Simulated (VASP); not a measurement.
Al14SiO24 (a cell with a defect), 39 atoms in the cell. The cell holds a defect, 39 atoms: a = 5.181 Å, b = 10.361 Å, c = 10.361 Å, α = 55.29°, β = 55.29°, γ = 55.29°. 

```yaml
Program: VASP 6.6.1
Task: single point
Functional: r2SCAN
Potentials_or_basis: VASP PAW PBE potentials, release 64 (Si, Al, O)
Cutoff: 580 eV
k_mesh: 1 × 1 × 1, shifted
Occupations: fermi-dirac, width 0.01 eV
Spin: no spin polarisation
Dipole_correction: no
Charge: -2
Further_INCAR_settings: LREAL = Auto; ALGO = Normal; EDIFF = 1e-06; NBANDS = 120; NELECT = 192.0
```

Potentials or basis: VASP PAW PBE potentials, release 64 (Si, Al, O).

Command:

```sh
$ cat potpaw_PBE.64/Si/POTCAR potpaw_PBE.64/Al/POTCAR potpaw_PBE.64/O/POTCAR > POTCAR
$ cp INCAR.step1 INCAR
$ mpirun -np 1 vasp_std > vasp.out
$ cp INCAR.step2 INCAR
$ mpirun -np 1 vasp_std > vasp.out
```

Hardware: 1 thread of Oxide Virtual Turin-like Processor (shared host).

Task: Estimate the wall time of this run.

Result: Wall time 13 min on 1 thread of Oxide Virtual Turin-like Processor, with other jobs on the host, peak memory 0.67 GiB. Counts: k points 1.
